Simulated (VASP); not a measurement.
**Cu: relaxation of cell and atoms with PBE+D4**

Crystal: Cu.

```
Cu
1.0
     0.00000    1.78500    1.78500
     1.78500    0.00000    1.78500
     1.78500    1.78500    0.00000
Cu
1
Direct
  0.00000 0.00000 0.00000
```

```json
{
  "Program": "VASP 6.6.1",
  "Task": "relaxation of cell and atoms",
  "Functional": "PBE",
  "Dispersion": "D4",
  "Potentials or basis": "VASP PAW PBE potentials, release 64 (Cu)",
  "Cutoff": "600 eV",
  "k mesh": "20 × 20 × 20",
  "Occupations": "gaussian, width 0.1 eV",
  "Spin": "no spin polarisation",
  "Dipole correction": "no",
  "Further INCAR settings": "ALGO = Normal; EDIFF = 1e-07; IBRION = 2; EDIFFG = -0.002; NSW = 100; ISIF = 3"
}
```

```yaml
Relaxed_volume: 11.45 Å³/atom
Relaxed_cell: a = 2.530 Å, b = 2.530 Å, c = 2.530 Å, α = 60.00°, β = 60.00°, γ = 60.00°
Space_group_after_relaxing_to_0.1_Å: Fm-3m (No. 225)
Energy_gained_by_relaxing: 0.2 meV/atom
Ionic_steps: 3
Pressure_after_relaxing: 0.0 GPa
Band_gap_on_the_k_mesh: zero (an odd number of electrons rules out a gap without spin polarisation)
Dispersion_energy_per_atom: -0.577 eV
```

The path:
| step | energy change (eV) | largest force (eV/Å) | pressure (GPa) | volume (Å³) |
| --- | --- | --- | --- | --- |
| 1 | 0.0000 | 0.0000 | 1.02 | 11.37 |
| 2 | -0.0001 | 0.0000 | -0.68 | 11.49 |
| 3 | -0.0002 | 0.0000 | 0.00 | 11.45 |

Final structure:
```cif
data_structure
_symmetry_space_group_name_H-M 'P 1'
_symmetry_Int_Tables_number 1
_cell_length_a 2.5296
_cell_length_b 2.5296
_cell_length_c 2.5296
_cell_angle_alpha 60.000
_cell_angle_beta 60.000
_cell_angle_gamma 60.000
_cell_volume 11.45
loop_
_atom_site_label
_atom_site_type_symbol
_atom_site_fract_x
_atom_site_fract_y
_atom_site_fract_z
_atom_site_occupancy
Cu1 Cu 0.00000 0.00000 0.00000 1
```

Levels at points of the mesh, in eV from the Fermi level:
```csv
k point,band 2,band 3,band 4,band 5,band 6,band 7,band 8,band 9
"(0.00, 0.00, 0.00)",-3.10,-3.10,-3.10,-2.24,-2.24,22.87,25.76,25.76
"(0.50, 0.00, 0.00)",-3.14,-3.14,-1.64,-1.64,-1.07,3.94,21.35,22.59
"(0.50, 0.50, 0.00)",-4.56,-1.66,-1.49,-1.49,1.50,7.36,13.35,13.35
```

Wall time 99 s on 1 thread of Intel Xeon 8481C (shared host), peak memory 0.16 GiB.
